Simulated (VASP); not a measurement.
# MoSeO in VASP: notebook

Aim: see how the results for MoSeO move with the level of theory and the settings. Levels: r2SCAN, PBE. Tasks: single point.

Program: VASP 6.6.1. These are calculated values, not measurements. Logs are shortened: lines on timing, memory, paths and dates and some standing lists are left out, and cuts for length are marked.

### 1 The cell of the first run

The cell holds a slab with vacuum, 3 atoms: a = 2.935 Å, b = 3.028 Å, c = 30.155 Å, α = 90.00°, β = 90.00°, γ = 119.00°.

### 2 Single point, r2SCAN (uniaxial x strain -4.0%)

File POSCAR:

```
MoSeO
1.0
    2.9354095190      0.0000000000      0.0000000000
   -1.4677047595      2.6480616812      0.0000000000
    0.0000000000      0.0000000000     30.1549739584
Mo O Se
1 1 1
Direct
    0.3347251994      0.6694503989      0.3056779460
    0.6651772330      0.3303544660      0.3429059043
    0.6667642342      0.3335284684      0.2467908244
```

File INCAR.step1:

```
SYSTEM = MoSeO
ALGO = Normal
DIPOL = 0.5 0.5 0.298
EDIFF = 1E-4
ENCUT = 520
GGA = PE
IDIPOL = 3
ISMEAR = 0
LASPH = .TRUE.
LCHARG = .FALSE.
LDIPOL = .TRUE.
LREAL = .FALSE.
LWAVE = .TRUE.
NBANDS = 20
NELM = 60
PREC = Accurate
SIGMA = 0.01
```

File INCAR.step2:

```
SYSTEM = MoSeO
ALGO = Normal
DIPOL = 0.5 0.5 0.298
EDIFF = 1E-6
ENCUT = 520
IDIPOL = 3
ISIF = 2
ISMEAR = 0
ISTART = 1
LASPH = .TRUE.
LCHARG = .FALSE.
LDIPOL = .TRUE.
LMIXTAU = .TRUE.
LREAL = .FALSE.
LWAVE = .FALSE.
METAGGA = R2SCAN
NBANDS = 20
NELM = 60
PREC = Accurate
SIGMA = 0.01
```

File KPOINTS:

```
k-points
0
G
  12 12 1
  0 0 0
```

Potentials or basis: VASP PAW PBE potentials, release 64 (Mo_sv, O, Se).

Launch:

```
$ cat potpaw_PBE.64/Mo_sv/POTCAR potpaw_PBE.64/O/POTCAR potpaw_PBE.64/Se/POTCAR > POTCAR
$ cp INCAR.step1 INCAR
$ mpirun -np 1 vasp_std > vasp.out
$ cp INCAR.step2 INCAR
$ mpirun -np 1 vasp_std > vasp.out
```

OUTCAR:

```text
SYSTEM = MoSeO
   EDIFF = 1E-6
   ENCUT = 520
   ISIF = 2
   ISMEAR = 0
   ISTART = 1
   LASPH = .TRUE.
   LREAL = .FALSE.
   METAGGA = R2SCAN
   NELM = 60
   PREC = Accurate

 ion  position               nearest neighbor table
   1  0.335  0.669  0.306-   2 2.05   2 2.05   2 2.08   3 2.47   3 2.47   3 2.50
   2  0.665  0.330  0.343-   1 2.05   1 2.05   1 2.08
   3  0.667  0.334  0.247-   1 2.47   1 2.47   1 2.50

  LATTYP: Found a base centered orthorhombic cell.
 ALAT       =     2.9354095190
 B/A-ratio  =     1.8042195912
 C/A-ratio  =    10.2728337437

  Lattice vectors:

 A1 = (   1.4677047595,  -2.6480616812,   0.0000000000)
 A2 = (   1.4677047595,   2.6480616812,   0.0000000000)
 A3 = (   0.0000000000,   0.0000000000,  30.1549739584)

Analysis of symmetry for initial positions (statically):
=====================================================================
 Subroutine PRICEL returns:
 Original cell was already a primitive cell.

 Routine SETGRP: Setting up the symmetry group for a
 base centered orthorhombic supercell.

 Subroutine GETGRP returns: Found  2 space group operations
 (whereof  2 operations were pure point group operations)
 out of a pool of  8 trial point group operations.

The static configuration has the point symmetry C_1h.

Analysis of symmetry for dynamics (positions and initial velocities):
=====================================================================
 Subroutine PRICEL returns:
 Original cell was already a primitive cell.

 Routine SETGRP: Setting up the symmetry group for a
 base centered orthorhombic supercell.

 Subroutine GETGRP returns: Found  2 space group operations
 (whereof  2 operations were pure point group operations)
 out of a pool of  8 trial point group operations.

The dynamic configuration has the point symmetry C_1h.

 Subroutine INISYM returns: Found  2 space group operations
 (whereof  2 operations are pure point group operations),
 and found     1 'primitive' translations

----------------------------------------------------------------------------------------

                                     Primitive cell

  volume of cell :     234.3990

  direct lattice vectors                    reciprocal lattice vectors
     2.935409519  0.000000000  0.000000000     0.340667969  0.188817354  0.000000000
    -1.467704759  2.648061681  0.000000000     0.000000000  0.377634708  0.000000000
     0.000000000  0.000000000 30.154973958     0.000000000  0.000000000  0.033162025

  length of vectors
     2.935409519  3.027604322 30.154973958     0.389495390  0.377634708  0.033162025

  position of ions in fractional coordinates (direct lattice)
     0.334725199  0.669450399  0.305677946
     0.665177233  0.330354466  0.342905904
     0.666764234  0.333528468  0.246790824

  ion indices of the primitive-cell ions
   primitive index   ion index
                 1           1
                 2           2
                 3           3

----------------------------------------------------------------------------------------

 KPOINTS: k-points

Automatic generation of k-mesh.
 Grid dimensions read from file:
 generate k-points for:   12   12    1

 Generating k-lattice:

  Cartesian coordinates                     Fractional coordinates (reciprocal lattice)
     0.028388997  0.015734780  0.000000000     0.083333333 -0.000000000  0.000000000
     0.000000000  0.031469559  0.000000000     0.000000000  0.083333333  0.000000000
     0.000000000  0.000000000  0.033162025     0.000000000  0.000000000  1.000000000

  Length of vectors
     0.032457949  0.031469559  0.033162025

  Shift w.r.t. Gamma in fractional coordinates (k-lattice)
     0.000000000  0.000000000  0.000000000

 Subroutine IBZKPT returns following result:
 ===========================================

 Found     43 irreducible k-points:

 Following reciprocal coordinates:
            Coordinates               Weight
  0.000000  0.000000  0.000000      1.000000
  0.083333 -0.000000  0.000000      4.000000
  0.166667 -0.000000  0.000000      4.000000
  0.250000 -0.000000  0.000000      4.000000
  0.333333  0.000000  0.000000      4.000000
  0.416667  0.000000  0.000000      4.000000
[... 16 lines left out ...]
  0.333333  0.166667  0.000000      4.000000
  0.416667  0.166667  0.000000      4.000000
 [... further k-points ...]
   k-points           NKPTS =     43   k-points in BZ     NKDIM =     43   number of bands    NBANDS=     20
   number of dos      NEDOS =    301   number of ions     NIONS =      3
   total plane-waves  NPLWV = 129024
   dimension x,y,z NGX =    24 NGY =   24 NGZ =  224
   dimension x,y,z NGXF=    48 NGYF=   48 NGZF=  448
   ions per type =               1   1   1
   NGX,Y,Z   is equivalent  to a cutoff of  13.59, 13.18, 12.35 a.u.
   NGXF,Y,Z  is equivalent  to a cutoff of  27.18, 26.36, 24.70 a.u.
 SYSTEM =  MoSeO
   PREC   = accura    normal or accurate (medium, high low for compatibility)
   ISTART =      1    job   : 0-new  1-cont  2-samecut
   ICHARG =      0    charge: 1-file 2-atom 10-const
   ISPIN  =      1    spin polarized calculation?
   LNONCOLLINEAR =      F non collinear calculations
   LSORBIT =      F    spin-orbit coupling
   LASPH  =      T    aspherical Exc in radial PAW
   ENCUT  =  520.0 eV  38.22 Ry    6.18 a.u.   5.46  5.63 56.07*2*pi/ulx,y,z
   NELM   =     60;   NELMIN=  2; NELMDL=  0     # of ELM steps
   EDIFF  = 0.1E-05   stopping-criterion for ELM
   LREAL  =      F    real-space projection
   EDIFFG = 0.1E-04   stopping-criterion for IOM
   NSW    =      0    number of steps for IOM
   IBRION =     -1    ionic relax: 0-MD 1-quasi-New 2-CG
   NFREE  =      0    steps in history (QN), initial steepest desc. (CG)
   ISIF   =      2    stress and relaxation
   ISYM   =      2    0-nonsym 1-usesym 2-fastsym
   POTIM  = 0.5000    time-step for ionic-motion
   TEBEG  =    0.0;   TEEND  =   0.0 temperature during run
   PSTRESS=    0.0 pullay stress
   NELECT =      26.0000    total number of electrons
   NUPDOWN=      -1.0000    fix difference up-down
   EMIN   =  10.00;   EMAX   =-10.00  energy-range for DOS
   EFERMI =   0.00;   METHOD = LEGACY
   ISMEAR =     0;   SIGMA  =   0.01  broadening in eV -4-tet -1-fermi 0-gaus
   EFERMI_NEDOS =   21; number of points for ismear=-14 and -15
   IALGO  =     38    algorithm
   IMIX   =      4    mixing-type and parameters
     AMIX     =   0.40;   BMIX     =  1.00
     AMIX_MAG =   1.60;   BMIX_MAG =  1.00
  volume/ion in A,a.u.               =      78.13       527.27
  Fermi-wavevector in a.u.,A,eV,Ry     =   0.786588  1.486436  8.418208  0.618721
  Thomas-Fermi vector in A             =   1.891157
   LORBIT       =      0    0 simple, 1 ext, 2 COOP (PROOUT), +10 PAW based schemes
   METAGGA = R2SCAN    functional components
   LHFCALC =     F    Hartree Fock is set to
   AEXX    =    0.0000 exact exchange contribution
   IVDW    =     0    specifies the selected vdW correction
   LEPSILON=     F    determine dielectric tensor
   LRPA    =     F    only Hartree local field effects (RPA)
 non-spin polarized calculation
 Gauss-broadening in eV      SIGMA  =   0.01
  energy-cutoff  :      520.00
  volume of cell :      234.40
 maximum number of plane-waves:      6386
 NGX is ok and might be reduce to    24
   NGX = 11   NGY = 11   NGZ =113

 number of electron      26.0000004 magnetization

 dipolmoment           0.000000      0.000000      0.109691 electrons x Angstroem

 Free energy of the ion-electron system (eV)
  ---------------------------------------------------
  ext. energy  EPLUGINS =         0.00000000
  ---------------------------------------------------
  free energy    TOTEN  =       -49.83032896 eV

  energy without entropy =      -49.83032896  energy(sigma->0) =      -49.83032896

 E-fermi :  -3.1277     XC(G=0):  -2.4996

 val. band max:       -3.1701730124   @ k =   0.0000   0.0000   0.0000
 cond. band min:      -1.9530190431   @ k =   0.3333   0.3333   0.0000
 fundamental gap:      1.2171539693
 Fermi energy:        -3.1276546920

 k-point     1 :       0.0000    0.0000    0.0000
  band No.  band energies     occupation
      1     -66.8965      2.00000
      2     -40.3999      2.00000
      3     -39.9554      2.00000
      4     -39.8578      2.00000
      5     -23.2335      2.00000
      6     -19.4457      2.00000
[... 12 lines left out ...]
     19       1.5145      0.00000
     20       2.1932      0.00000

 k-point     2 :       0.0833   -0.0000    0.0000
  band No.  band energies     occupation
      1     -66.8901      2.00000
      2     -40.3885      2.00000
      3     -39.9774      2.00000
      4     -39.9017      2.00000
      5     -23.1944      2.00000
      6     -19.3387      2.00000
[... 12 lines left out ...]
     19       1.6822      0.00000
     20       2.4071      0.00000

 k-point     3 :       0.1667   -0.0000    0.0000
  band No.  band energies     occupation
      1     -66.8726      2.00000
      2     -40.3576      2.00000
      3     -40.0867      2.00000
      4     -39.9695      2.00000
      5     -23.0981      2.00000
      6     -19.0175      2.00000
[... 12 lines left out ...]
     19       2.1587      0.00000
     20       2.9187      0.00000

 k-point     4 :       0.2500   -0.0000    0.0000
  band No.  band energies     occupation
      1     -66.8486      2.00000
      2     -40.3226      2.00000
      3     -40.2668      2.00000
      4     -40.0188      2.00000
      5     -22.9900      2.00000
      6     -18.4950      2.00000
[... 429 lines left out ...]
 k-point    23 :       0.3333    0.1667    0.0000
  band No.  band energies     occupation
      1     -66.8046      2.00000
      2     -40.5446      2.00000
      3     -40.2286      2.00000
      4     -40.1905      2.00000
      5     -22.8360      2.00000
      6     -17.0536      2.00000
[... 12 lines left out ...]
     19       5.5002      0.00000
     20       5.8601      0.00000

 k-point    24 :       0.4167    0.1667    0.0000
  band No.  band energies     occupation
      1     -66.7968      2.00000
      2     -40.5923      2.00000
      3     -40.2182      2.00000
      4     -40.2073      2.00000
      5     -22.8203      2.00000
      6     -16.7526      2.00000
[... 12 lines left out ...]
     19       6.5940      0.00000
     20       7.1231      0.00000

 [... further k-points ...]

------------------------ aborting loop because EDIFF is reached ----------------------------------------

 vacuum level on the upper side and lower side of the slab       (xc-potential included)         1.244        -1.264

  FORCE on cell =-STRESS in cart. coord.  units (eV):
  Direction    XX          YY          ZZ          XY          YZ          ZX
  --------------------------------------------------------------------------------------
  -------------------------------------------------------------------------------------
  Total        4.0392649      1.1809807      0.1699994      0.0000000     -0.0067325      0.0000000
  in kB       27.6094125      8.0723060      1.1619895      0.0000000     -0.0460182      0.0000000
  external PRESSURE =      12.2812360 kB  Pullay stress =       0.0000000 kB

 VOLUME and BASIS-vectors are now :
 -----------------------------------------------------------------------------
  energy-cutoff  :      520.00
  volume of cell :      234.40
      direct lattice vectors                 reciprocal lattice vectors
     2.935409519  0.000000000  0.000000000     0.340667969  0.188817354  0.000000000
    -1.467704759  2.648061681  0.000000000     0.000000000  0.377634708  0.000000000
     0.000000000  0.000000000 30.154973958     0.000000000  0.000000000  0.033162025

 POSITION                                       TOTAL-FORCE (eV/Angst)
 -----------------------------------------------------------------------------------
     -0.00000      1.77275      9.21771        -0.000000      0.008924     -0.018933
      1.46770      0.87480     10.34032         0.000000     -0.007798      0.079770
      1.46770      0.88320      7.44197        -0.000000     -0.001125     -0.060836
 -----------------------------------------------------------------------------------
    total drift:                               -0.000000      0.000009      0.003941

  FREE ENERGIE OF THE ION-ELECTRON SYSTEM (eV)
  ---------------------------------------------------
  free  energy   TOTEN  =       -49.8303289615 eV

  energy  without entropy=      -49.8303289615  energy(sigma->0) =      -49.83032896

 vacuum level on the upper side and lower side of the slab         3.700         1.146
```

Wall time 16 min (1 thread of AMD EPYC 9R45 (Zen 5), shared host); peak memory 0.5 GiB.

Results:

- Free energy: -49.8303 eV
- Largest force: 0.080 eV/Å
- Band gap on the k mesh: 1.22 eV (least direct gap 2.29 eV)

Forces in eV/Å, atoms in the order of the input:
```
Mo   0.000  0.009 -0.019
O    0.000 -0.008  0.080
Se   0.000 -0.001 -0.061
```

Caveat: the cell differs from its parent crystal (uniaxial x strain -4.0%); the PAW data sets were made with another functional, which shifts forces and pressure a little.

(Part 1 of 2 ends here.)
